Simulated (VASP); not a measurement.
# PbS (Fm-3m) in VASP: settings compared

PbS is run at these levels: r2SCAN+D3(BJ), PBE+D3(BJ); tasks: single point.

All numbers are computed with VASP 6.6.1; they aren't measurements. Logs are shortened: lines on timing, memory, paths and dates and some standing lists are left out, and cuts for length are marked.

## (1) The cell of the first run

The structure is cubic, space group Fm-3m (No. 225). The conventional cell has a = 5.777 Å, b = 5.777 Å, c = 5.777 Å, α = 90.00°, β = 90.00°, γ = 90.00°. Pb (site symmetry m-3m) has 6 S at 2.89 Å within 3.8 Å. S (site symmetry m-3m) has 6 Pb at 2.89 Å within 3.8 Å.

## (2) Single point, r2SCAN+D3(BJ) (24.09 Å³/atom)

POSCAR reads:

```
PbS
1.0
    0.0000000000      2.8882961352      2.8882961352
    2.8882961352      0.0000000000      2.8882961352
    2.8882961352      2.8882961352      0.0000000000
Pb S
1 1
Direct
    0.0000000000      0.0000000000      0.0000000000
    0.5000000000      0.5000000000      0.5000000000
```

INCAR.step1 reads:

```
PREC = Accurate
ENCUT = 550
ISMEAR = 0
SIGMA = 0.05
LREAL = False
LASPH = True
NELM = 120
NBANDS = 17
GGA = PE
ALGO = Normal
EDIFF = 1E-5
LWAVE = True
LCHARG = False
GGA_COMPAT = False
```

INCAR.step2 reads:

```
PREC = Accurate
ENCUT = 550
EDIFF = 1E-6
ISMEAR = 0
SIGMA = 0.05
LREAL = False
LASPH = True
NELM = 120
ALGO = Normal
ISIF = 2
LWAVE = False
LCHARG = False
METAGGA = R2SCAN
LMIXTAU = True
IVDW = 12
VDW_S6 = 1.0
VDW_S8 = 0.78981345
VDW_A1 = 0.49484001
VDW_A2 = 5.73083694
NBANDS = 17
ISTART = 1
GGA_COMPAT = False
```

KPOINTS reads:

```
regular mesh
0
Gamma
  10 10 10
```

Potentials or basis: VASP PAW PBE potentials, release 64 (Pb_d, S).

The run is started by

```
cat potpaw_PBE.64/Pb_d/POTCAR potpaw_PBE.64/S/POTCAR > POTCAR
cp INCAR.step1 INCAR
mpirun -np 1 vasp_std > vasp.out
cp INCAR.step2 INCAR
mpirun -np 1 vasp_std > vasp.out
```

OUTCAR:

```text
PREC = Accurate
   ENCUT = 550
   EDIFF = 1E-6
   ISMEAR = 0
   LREAL = False
   LASPH = True
   NELM = 120
   ISIF = 2
   METAGGA = R2SCAN
   IVDW = 12
   ISTART = 1
 IVDW          = 12

 ion  position               nearest neighbor table
   1  0.000  0.000  0.000-   2 2.89   2 2.89   2 2.89   2 2.89   2 2.89   2 2.89
   2  0.500  0.500  0.500-   1 2.89   1 2.89   1 2.89   1 2.89   1 2.89   1 2.89

  LATTYP: Found a face centered cubic cell.
 ALAT       =     5.7765922704

  Lattice vectors:

 A1 = (   0.0000000000,   2.8882961352,   2.8882961352)
 A2 = (   2.8882961352,   0.0000000000,   2.8882961352)
 A3 = (   2.8882961352,   2.8882961352,   0.0000000000)

Analysis of symmetry for initial positions (statically):
=====================================================================
 Subroutine PRICEL returns:
 Original cell was already a primitive cell.

 Routine SETGRP: Setting up the symmetry group for a
 face centered cubic supercell.

 Subroutine GETGRP returns: Found 48 space group operations
 (whereof 48 operations were pure point group operations)
 out of a pool of 48 trial point group operations.

The static configuration has the point symmetry O_h .

Analysis of symmetry for dynamics (positions and initial velocities):
=====================================================================
 Subroutine PRICEL returns:
 Original cell was already a primitive cell.

 Routine SETGRP: Setting up the symmetry group for a
 face centered cubic supercell.

 Subroutine GETGRP returns: Found 48 space group operations
 (whereof 48 operations were pure point group operations)
 out of a pool of 48 trial point group operations.

The dynamic configuration has the point symmetry O_h .

 Subroutine INISYM returns: Found 48 space group operations
 (whereof 48 operations are pure point group operations),
 and found     1 'primitive' translations

----------------------------------------------------------------------------------------

                                     Primitive cell

  volume of cell :      48.1898

  direct lattice vectors                    reciprocal lattice vectors
     0.000000000  2.888296135  2.888296135    -0.173112443  0.173112443  0.173112443
     2.888296135  0.000000000  2.888296135     0.173112443 -0.173112443  0.173112443
     2.888296135  2.888296135  0.000000000     0.173112443  0.173112443 -0.173112443

  length of vectors
     4.084667567  4.084667567  4.084667567     0.299839547  0.299839547  0.299839547

  position of ions in fractional coordinates (direct lattice)
     0.000000000  0.000000000  0.000000000
     0.500000000  0.500000000  0.500000000

  ion indices of the primitive-cell ions
   primitive index   ion index
                 1           1
                 2           2

----------------------------------------------------------------------------------------

 KPOINTS: regular mesh

Automatic generation of k-mesh.
 Grid dimensions read from file:
 generate k-points for:   10   10   10

 Generating k-lattice:

  Cartesian coordinates                     Fractional coordinates (reciprocal lattice)
    -0.017311244  0.017311244  0.017311244     0.100000000  0.000000000  0.000000000
     0.017311244 -0.017311244  0.017311244     0.000000000  0.100000000  0.000000000
     0.017311244  0.017311244 -0.017311244     0.000000000  0.000000000  0.100000000

  Length of vectors
     0.029983955  0.029983955  0.029983955

  Shift w.r.t. Gamma in fractional coordinates (k-lattice)
     0.000000000  0.000000000  0.000000000

 Subroutine IBZKPT returns following result:
 ===========================================

 Found     47 irreducible k-points:

 Following reciprocal coordinates:
            Coordinates               Weight
  0.000000  0.000000  0.000000      1.000000
  0.100000  0.000000  0.000000      8.000000
  0.200000  0.000000  0.000000      8.000000
  0.300000  0.000000  0.000000      8.000000
  0.400000  0.000000  0.000000      8.000000
  0.500000  0.000000  0.000000      4.000000
[... 16 lines left out ...]
  0.300000  0.300000  0.000000      6.000000
  0.400000  0.300000  0.000000     24.000000
 [... further k-points ...]
   k-points           NKPTS =     47   k-points in BZ     NKDIM =     47   number of bands    NBANDS=     17
   number of dos      NEDOS =    301   number of ions     NIONS =      2
   total plane-waves  NPLWV =  32768
   dimension x,y,z NGX =    32 NGY =   32 NGZ =   32
   dimension x,y,z NGXF=    64 NGYF=   64 NGZF=   64
   ions per type =               1   1
   NGX,Y,Z   is equivalent  to a cutoff of  13.02, 13.02, 13.02 a.u.
   NGXF,Y,Z  is equivalent  to a cutoff of  26.05, 26.05, 26.05 a.u.
 SYSTEM =  unknown system
   PREC   = accura    normal or accurate (medium, high low for compatibility)
   ISTART =      1    job   : 0-new  1-cont  2-samecut
   ICHARG =      0    charge: 1-file 2-atom 10-const
   ISPIN  =      1    spin polarized calculation?
   LNONCOLLINEAR =      F non collinear calculations
   LSORBIT =      F    spin-orbit coupling
   LASPH  =      T    aspherical Exc in radial PAW
   ENCUT  =  550.0 eV  40.42 Ry    6.36 a.u.   7.81  7.81  7.81*2*pi/ulx,y,z
   NELM   =    120;   NELMIN=  2; NELMDL=  0     # of ELM steps
   EDIFF  = 0.1E-05   stopping-criterion for ELM
   LREAL  =      F    real-space projection
   EDIFFG = 0.1E-04   stopping-criterion for IOM
   NSW    =      0    number of steps for IOM
   IBRION =     -1    ionic relax: 0-MD 1-quasi-New 2-CG
   NFREE  =      0    steps in history (QN), initial steepest desc. (CG)
   ISIF   =      2    stress and relaxation
   ISYM   =      2    0-nonsym 1-usesym 2-fastsym
   POTIM  = 0.5000    time-step for ionic-motion
   TEBEG  =    0.0;   TEEND  =   0.0 temperature during run
   PSTRESS=    0.0 pullay stress
   NELECT =      20.0000    total number of electrons
   NUPDOWN=      -1.0000    fix difference up-down
   EMIN   =  10.00;   EMAX   =-10.00  energy-range for DOS
   EFERMI =   0.00;   METHOD = LEGACY
   ISMEAR =     0;   SIGMA  =   0.05  broadening in eV -4-tet -1-fermi 0-gaus
   EFERMI_NEDOS =   21; number of points for ismear=-14 and -15
   IALGO  =     38    algorithm
   IMIX   =      4    mixing-type and parameters
     AMIX     =   0.40;   BMIX     =  1.00
     AMIX_MAG =   1.60;   BMIX_MAG =  1.00
  volume/ion in A,a.u.               =      24.09       162.60
  Fermi-wavevector in a.u.,A,eV,Ry     =   1.221143  2.307625 20.288867  1.491190
  Thomas-Fermi vector in A             =   2.356335
   LORBIT       =      0    0 simple, 1 ext, 2 COOP (PROOUT), +10 PAW based schemes
   METAGGA = R2SCAN    functional components
   LHFCALC =     F    Hartree Fock is set to
   AEXX    =    0.0000 exact exchange contribution
   IVDW    =    12    specifies the selected vdW correction
   LEPSILON=     F    determine dielectric tensor
   LRPA    =     F    only Hartree local field effects (RPA)
 non-spin polarized calculation
 Gauss-broadening in eV      SIGMA  =   0.05
  energy-cutoff  :      550.00
  volume of cell :       48.19
 maximum number of plane-waves:      1428
   NGX = 15   NGY = 15   NGZ = 15

 number of electron      20.0000004 magnetization

 Free energy of the ion-electron system (eV)
  ---------------------------------------------------
  ext. energy  EPLUGINS =         0.00000000
  ---------------------------------------------------
  free energy    TOTEN  =       -65.50387158 eV

  energy without entropy =      -65.50387146  energy(sigma->0) =      -65.50387152

 E-fermi :   7.0841     XC(G=0): -10.6650

 val. band max:        6.9468668701   @ k =   0.5000   0.0000   0.0000
 cond. band min:       7.2213128600   @ k =   0.5000   0.0000   0.0000
 fundamental gap:      0.2744459899
 Fermi energy:         7.0840888458

 k-point     1 :       0.0000    0.0000    0.0000
  band No.  band energies     occupation
      1     -10.8007      2.00000
      2     -10.8007      2.00000
      3     -10.8007      2.00000
      4     -10.7887      2.00000
      5     -10.7887      2.00000
      6      -8.1941      2.00000
[... 9 lines left out ...]
     16      13.7231      0.00000
     17      15.6482      0.00000

 k-point     2 :       0.1000    0.0000    0.0000
  band No.  band energies     occupation
      1     -10.8003      2.00000
      2     -10.7988      2.00000
      3     -10.7988      2.00000
      4     -10.7893      2.00000
      5     -10.7893      2.00000
      6      -8.0950      2.00000
[... 9 lines left out ...]
     16      14.0192      0.00000
     17      16.6176      0.00000

 k-point     3 :       0.2000    0.0000    0.0000
  band No.  band energies     occupation
      1     -10.8080      2.00000
      2     -10.8080      2.00000
      3     -10.7995      2.00000
      4     -10.7767      2.00000
      5     -10.7767      2.00000
      6      -7.8097      2.00000
[... 9 lines left out ...]
     16      14.6351      0.00000
     17      18.4772      0.00000

 k-point     4 :       0.3000    0.0000    0.0000
  band No.  band energies     occupation
      1     -10.8223      2.00000
      2     -10.8223      2.00000
      3     -10.7993      2.00000
      4     -10.7579      2.00000
      5     -10.7579      2.00000
      6      -7.3847      2.00000
[... 9 lines left out ...]
     16      15.5342      0.00000
     17      20.2847      0.00000
[... 343 lines left out ...]
      1     -10.8371      2.00000
      2     -10.8184      2.00000
      3     -10.7931      2.00000
      4     -10.7701      2.00000
      5     -10.7583      2.00000
      6      -7.2159      2.00000
[... 9 lines left out ...]
     16      17.3406      0.00000
     17      17.6176      0.00000

 k-point    23 :       0.3000    0.3000    0.0000
  band No.  band energies     occupation
      1     -10.9352      2.00000
      2     -10.8239      2.00000
      3     -10.7659      2.00000
      4     -10.7478      2.00000
      5     -10.7478      2.00000
      6      -7.0265      2.00000
[... 9 lines left out ...]
     16      18.2842      0.00000
     17      18.3095      0.00000

 k-point    24 :       0.4000    0.3000    0.0000
  band No.  band energies     occupation
      1     -10.9700      2.00000
      2     -10.8241      2.00000
      3     -10.7694      2.00000
      4     -10.7392      2.00000
      5     -10.7335      2.00000
      6      -6.6574      2.00000
[... 9 lines left out ...]
     16      18.5934      0.00000
     17      19.0774      0.00000

 [... further k-points ...]

------------------------ aborting loop because EDIFF is reached ----------------------------------------

 Edisp (eV)   -0.35640

 E8    (eV) :    -0.1262

  FORCE on cell =-STRESS in cart. coord.  units (eV):
  Direction    XX          YY          ZZ          XY          YZ          ZX
  --------------------------------------------------------------------------------------
  -------------------------------------------------------------------------------------
  Total       1.81538     1.81538     1.81538     0.00000    -0.00000    -0.00000
  in kB      60.35630    60.35630    60.35630     0.00000    -0.00000    -0.00000
  external pressure =       60.36 kB  Pullay stress =        0.00 kB

 VOLUME and BASIS-vectors are now :
 -----------------------------------------------------------------------------
  energy-cutoff  :      550.00
  volume of cell :       48.19
      direct lattice vectors                 reciprocal lattice vectors
     0.000000000  2.888296135  2.888296135    -0.173112443  0.173112443  0.173112443
     2.888296135  0.000000000  2.888296135     0.173112443 -0.173112443  0.173112443
     2.888296135  2.888296135  0.000000000     0.173112443  0.173112443 -0.173112443

 POSITION                                       TOTAL-FORCE (eV/Angst)
 -----------------------------------------------------------------------------------
      0.00000      0.00000      0.00000        -0.000000      0.000000      0.000000
      2.88830      2.88830      2.88830         0.000000     -0.000000     -0.000000
 -----------------------------------------------------------------------------------
    total drift:                                0.000000     -0.000000     -0.000000

  FREE ENERGIE OF THE ION-ELECTRON SYSTEM (eV)
  ---------------------------------------------------
  free  energy   TOTEN  =       -65.8602669810 eV

  energy  without entropy=      -65.8602668601  energy(sigma->0) =      -65.86026692
```

Wall time 87 s (1 thread of Intel Xeon 8481C, shared host); peak memory 0.22 GiB.

Results:

```
Free energy                : -65.8603 eV
Pressure                   : 6.0 GPa
Band gap on the k mesh     : 0.27 eV
Dispersion energy per atom : -0.178 eV
```

Levels at points of the mesh, in eV from the valence-band top:
```
           k point  band 6  band 7  band 8  band 9  band 10  band 11  band 12  band 13  band 14  band 15
(0.00, 0.00, 0.00)  -15.14   -6.07   -2.91   -2.91    -2.91     5.66     5.66     5.66     6.78     6.78
(0.50, 0.00, 0.00)  -13.68   -9.79   -2.43   -2.43     0.00     0.27     1.84     1.84     9.15    10.32
(0.50, 0.50, 0.00)  -13.03   -7.64   -6.27   -4.32    -4.32     3.65     6.17     6.28     6.28    11.61
```

Caveat: the cell stands under pressure; the PAW data sets were made with another functional, which shifts forces and pressure a little; spin-orbit coupling is left out, which moves the levels of the heavy elements.

## (3) Single point, PBE+D3(BJ)

This run uses another cell than the first one, of 26.09 Å³/atom.

INCAR reads:

```
SYSTEM = PbS
ALGO = Normal ; EDIFF = 1E-6
ENCUT = 500 ; GGA = PE
GGA_COMPAT = .FALSE. ; ISIF = 2
ISMEAR = 0 ; IVDW = 12
LASPH = .TRUE. ; LCHARG = .FALSE.
LREAL = .FALSE. ; LWAVE = .FALSE.
NBANDS = 17 ; NELM = 120
PREC = Accurate ; SIGMA = 0.05
```

KPOINTS reads:

```
k-points
0
G
  6 6 6
  0 0 0
```

POSCAR reads:

```
PbS
1.0
    0.0000000000      2.9657500000      2.9657500000
    2.9657500000      0.0000000000      2.9657500000
    2.9657500000      2.9657500000      0.0000000000
Pb S
1 1
Direct
    0.0000000000      0.0000000000      0.0000000000
    0.5000000000      0.5000000000      0.5000000000
```

Potentials or basis: VASP PAW PBE potentials, release 64 (Pb_d, S).

The run is started by

```
cat potpaw_PBE.64/Pb_d/POTCAR potpaw_PBE.64/S/POTCAR > POTCAR
mpirun -np 1 vasp_std > vasp.out
```

OUTCAR:

```text
SYSTEM = PbS
   EDIFF = 1E-6
   ENCUT = 500
   GGA = PE
   ISIF = 2
   ISMEAR = 0
   IVDW = 12
   LASPH = .TRUE.
   LREAL = .FALSE.
   NELM = 120
   PREC = Accurate
 IVDW          = 12

 ion  position               nearest neighbor table
   1  0.000  0.000  0.000-   2 2.97   2 2.97   2 2.97   2 2.97   2 2.97   2 2.97
   2  0.500  0.500  0.500-   1 2.97   1 2.97   1 2.97   1 2.97   1 2.97   1 2.97

  LATTYP: Found a face centered cubic cell.
 ALAT       =     5.9315000000

  Lattice vectors:

 A1 = (   0.0000000000,   2.9657500000,   2.9657500000)
 A2 = (   2.9657500000,   0.0000000000,   2.9657500000)
 A3 = (   2.9657500000,   2.9657500000,   0.0000000000)

[... 494 lines left out ...]

 Edisp (eV)   -0.69439

 E8    (eV) :    -0.3127

  FORCE on cell =-STRESS in cart. coord.  units (eV):
  Direction    XX          YY          ZZ          XY          YZ          ZX
  --------------------------------------------------------------------------------------
  -------------------------------------------------------------------------------------
  Total      -0.01022    -0.01022    -0.01022    -0.00000    -0.00000     0.00000
  in kB      -0.31392    -0.31392    -0.31392    -0.00000    -0.00000     0.00000
  external pressure =       -0.31 kB  Pullay stress =        0.00 kB

 VOLUME and BASIS-vectors are now :
 -----------------------------------------------------------------------------
  energy-cutoff  :      500.00
  volume of cell :       52.17
      direct lattice vectors                 reciprocal lattice vectors
     0.000000000  2.965750000  2.965750000    -0.168591419  0.168591419  0.168591419
     2.965750000  0.000000000  2.965750000     0.168591419 -0.168591419  0.168591419
     2.965750000  2.965750000  0.000000000     0.168591419  0.168591419 -0.168591419

 POSITION                                       TOTAL-FORCE (eV/Angst)
 -----------------------------------------------------------------------------------
      0.00000      0.00000      0.00000         0.000000      0.000000     -0.000000
      2.96575      2.96575      2.96575         0.000000      0.000000      0.000000
 -----------------------------------------------------------------------------------
    total drift:                                0.000000     -0.000000     -0.000000

  FREE ENERGIE OF THE ION-ELECTRON SYSTEM (eV)
  ---------------------------------------------------
  free  energy   TOTEN  =        -9.4518914821 eV

  energy  without entropy=       -9.4518914805  energy(sigma->0) =       -9.45189148
```

stdout:

```text
POSCAR found type information on POSCAR PbS
 POSCAR found :  2 types and       2 ions
 scaLAPACK will be used
 LDA part: xc-table for (Slater+PW92), standard interpolation
 POSCAR, INCAR and KPOINTS ok, starting setup
 FFT: planning ... GRIDC
 FFT: planning ... GRID_SOFT
 FFT: planning ... GRID
 WAVECAR not read
 entering main loop
```

Run time: 11 s. Hardware: 1 thread of Intel Xeon 8481C, shared host; peak memory 0.18 GiB.

Results:

| Property | Result |
| --- | --- |
| Free energy | -9.4519 eV |
| Pressure | 0.0 GPa |
| Band gap on the k mesh | 0.37 eV |
| Dispersion energy per atom | -0.347 eV |

Caveat: spin-orbit coupling is left out, which moves the levels of the heavy elements.
